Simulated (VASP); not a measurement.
Crystal: TaAl2.

```
Ta Al
1.0
     2.84202    0.01760   -0.00736
     0.01760    2.74638    0.00997
    -0.03512    0.04762   13.59541
Ta Al
2 4
Direct
  0.99332 0.99421 0.00133
  0.99292 0.00002 0.50218
  0.50353 0.52705 0.34756
  0.49683 0.51052 0.84826
  0.49804 0.49245 0.15099
  0.51537 0.47575 0.64969
```

| Property | Result |
| --- | --- |
| Program | VASP 6.6.1 |
| Task | relaxation of cell and atoms |
| Functional | PBE |
| Potentials or basis | VASP PAW PBE potentials, release 64 (Ta_pv, Al) |
| Cutoff | 600 eV |
| k mesh | 8 × 8 × 2 |
| Occupations | gaussian, width 0.2 eV |
| Spin | no spin polarisation |

At the start: pressure 2.9 GPa; volume 17.68 Å³/atom.

**Question.** Where does the relaxation end?

**Answer.** Over 27 steps the energy falls by 24.4 meV/atom and the volume is 17.93 Å³/atom (+1.4 %); space group P-1 (No. 2, to 0.05 Å).

Step by step:
| step | energy change (eV) | largest force (eV/Å) | pressure (GPa) | volume (Å³) |
| --- | --- | --- | --- | --- |
| 1 | 0.0000 | 0.7834 | 2.91 | 106.11 |
| 2 | -0.0923 | 0.1293 | -3.11 | 111.05 |
| 3 | -0.1082 | 0.2528 | -1.56 | 109.60 |
| 4 | -0.1230 | 0.1035 | 0.61 | 107.56 |
| 5 | -0.1241 | 0.1343 | 0.15 | 107.98 |
| 6 | -0.1275 | 0.0705 | 0.05 | 107.96 |
| 7 | -0.1287 | 0.0815 | -0.03 | 107.94 |
| 8 | -0.1308 | 0.0587 | 0.04 | 107.88 |
| 9 | -0.1347 | 0.0991 | 0.25 | 107.67 |
| 10 | -0.1281 | 0.3638 | 0.74 | 107.22 |
| 11 | -0.1351 | 0.1445 | 0.32 | 107.59 |
| 12 | -0.1362 | 0.1510 | 0.23 | 107.67 |
| 13 | -0.1384 | 0.1641 | -0.07 | 107.91 |
| 14 | -0.1378 | 0.1937 | -0.63 | 108.36 |
| 15 | -0.1390 | 0.1752 | -0.30 | 108.09 |
| 16 | -0.1407 | 0.1457 | -0.15 | 107.94 |
| 17 | -0.1429 | 0.0997 | 0.15 | 107.62 |
| 18 | -0.1431 | 0.0947 | 0.31 | 107.47 |
| 19 | -0.1445 | 0.0724 | -0.01 | 107.70 |
| 20 | -0.1447 | 0.0618 | -0.22 | 107.85 |
| 21 | -0.1454 | 0.0476 | -0.02 | 107.66 |
| 22 | -0.1456 | 0.0468 | 0.08 | 107.56 |
| 23 | -0.1459 | 0.0390 | 0.00 | 107.63 |
| 24 | -0.1462 | 0.0393 | -0.15 | 107.76 |
| 25 | -0.1464 | 0.0341 | -0.05 | 107.67 |
| 26 | -0.1465 | 0.0359 | 0.13 | 107.54 |
| 27 | -0.1467 | 0.0237 | 0.07 | 107.60 |

Final structure:
```yaml
crystal:
  lattice:
    - [2.82237, 0.13279, -0.00073]
    - [0.13191, 2.82248, 0.01279]
    - [0.00153, 0.06241, 13.53775]
  atoms:
    - { symbol: Ta, position: [0.99614, 0.99851, 0.00012] }
    - { symbol: Ta, position: [0.00240, 0.99999, 0.50003] }
    - { symbol: Al, position: [0.50386, 0.51066, 0.34673] }
    - { symbol: Al, position: [0.49656, 0.50893, 0.84672] }
    - { symbol: Al, position: [0.49580, 0.48925, 0.15325] }
    - { symbol: Al, position: [0.50525, 0.49266, 0.65316] }
```

The PBE cell relaxation behind this (6 atoms in its input) took 42 min of wall time on one MPI rank of Intel Xeon Platinum 8259CL (Skylake/Cascade Lake). The command was `mpirun -np 1 vasp_std > vasp.out`. The host was shared with other jobs.
